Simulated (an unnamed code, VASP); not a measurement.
## CsGe3Cl in VASP and in the unnamed code

```
Cs Ge Cl
1.0
     5.06979    0.00000    0.00000
     0.00000    5.06979    0.00000
     0.00000    0.00000    5.06979
Cs Ge Cl
1 3 1
Direct
  0.00000 0.00000 0.00000
  0.00000 0.50000 0.50000
  0.50000 0.00000 0.50000
  0.50000 0.50000 0.00000
  0.50000 0.50000 0.50000
```

Change from the starting cell: species swapped into the ScRu3C type (Pm-3m, No. 221).

Alike in both runs: task relaxation of cell and atoms; functional PBE; k mesh 4 × 4 × 4; occupations gaussian, width 0.1 eV; no spin polarisation.

|  | VASP | unnamed code |
| --- | --- | --- |
| version | VASP 6.6.1 | unnamed code |
| potentials or method | VASP PAW PBE potentials, release 64 (Cs_sv, Ge_d, Cl) | scalar-relativistic, plane waves, PAW |
| plane-wave cutoff (eV) | 600 | 420 |
| valence electrons in the cell | 58 | 58 |

```csv
,VASP,unnamed code,unnamed code less VASP
"gap on the k mesh at the Fermi level, each at its own relaxed structure (eV)",none,none,-
relaxed volume (Å³/atom),31.21,30.48,-0.727
relaxed length of the cell vector where the two differ most in proportion (Å),5.384,5.342,-0.0421
```

A gap of «none» marks a metal or a gap that the smearing closes.

Neither program's run includes spin-orbit coupling. Noted on VASP's run: the volume moved by over 15 %.

Time and hardware:

- unnamed code: 6.8 s of wall time on 1 thread of an AMD EPYC 9R14 (Zen 4), started by `dft run input.yaml --threads 1 --pin off --max-ram 2560MiB --backend cpu --events-out ev --progress --plain --runs-dir out`.

Each run was timed once on a shared host, so it is rough. The unnamed code's time covers its whole relaxation, of 4 steps. The unnamed code was a development build. These times show the scale of the cost.
